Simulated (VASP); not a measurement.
Wanted: the native input for a VASP 6.6.1 run.

| Item | Value |
| --- | --- |
| Task | relaxation of cell and atoms |
| Functional | r2SCAN |
| Potentials or basis | VASP PAW PBE potentials, release 64 (Ba_sv) |
| Cutoff | 600 eV |
| k mesh | 12 × 12 × 12 |
| Occupations | fermi-dirac, width 0.1 eV |
| Spin | no spin polarisation |
| Dipole correction | no |
| Further INCAR settings | ALGO = Normal; EDIFF = 1e-07; IBRION = 2; EDIFFG = -0.002; NSW = 100; ISIF = 3 |

Crystal: Ba.

```xyz
1
Lattice="0.0000 3.2327 3.2327 3.2327 0.0000 3.2327 3.2327 3.2327 0.0000" Properties=species:S:1:pos:R:3 pbc="T T T"
Ba    0.0000    0.0000    0.0000
```

This isn't the form of Ba at room conditions, which is bcc.

These files were run (other wordings do the same):

POSCAR

```
Ba
1.0
    0.0000000000      3.2326650028      3.2326650028
    3.2326650028      0.0000000000      3.2326650028
    3.2326650028      3.2326650028      0.0000000000
Ba
1
Direct
    0.0000000000      0.0000000000      0.0000000000
```

INCAR.step1

```
SYSTEM = Ba
PREC = Accurate
ENCUT = 600
ISMEAR = -1
SIGMA = 0.1
LREAL = .FALSE.
LASPH = .TRUE.
NELM = 100
GGA = PE
ALGO = Normal
EDIFF = 1E-4
LWAVE = .TRUE.
LCHARG = .FALSE.
```

INCAR.step2

```
SYSTEM = Ba
PREC = Accurate
ENCUT = 600
EDIFF = 1E-7
ISMEAR = -1
SIGMA = 0.1
LREAL = .FALSE.
LASPH = .TRUE.
NELM = 100
ALGO = Normal
ISIF = 3
LWAVE = .FALSE.
LCHARG = .FALSE.
METAGGA = R2SCAN
LMIXTAU = .TRUE.
IBRION = 2
NSW = 100
EDIFFG = -0.002
ISTART = 1
```

KPOINTS

```
regular mesh
0
G
  12 12 12
  0 0 0
```

Potentials or basis: VASP PAW PBE potentials, release 64 (Ba_sv).

Command:

```console
$ cat potpaw_PBE.64/Ba_sv/POTCAR > POTCAR
$ cp INCAR.step1 INCAR
$ mpirun -np 1 vasp_std > vasp.out
$ cp INCAR.step2 INCAR
$ mpirun -np 1 vasp_std > vasp.out
```

It gave:

The pressure after relaxing is 0.0 GPa and the band gap on the k mesh is zero (bands 5 and 6 overlap by 0.15 eV).

Caveat: the PAW data sets were made with another functional, which shifts forces and pressure a little; spin-orbit coupling is left out, which moves the levels of the heavy elements.

Run time: 100 s on 1 thread of Intel(R) Xeon(R) 6975P-C (Granite Rapids), on a shared host, peak memory 0.28 GiB.
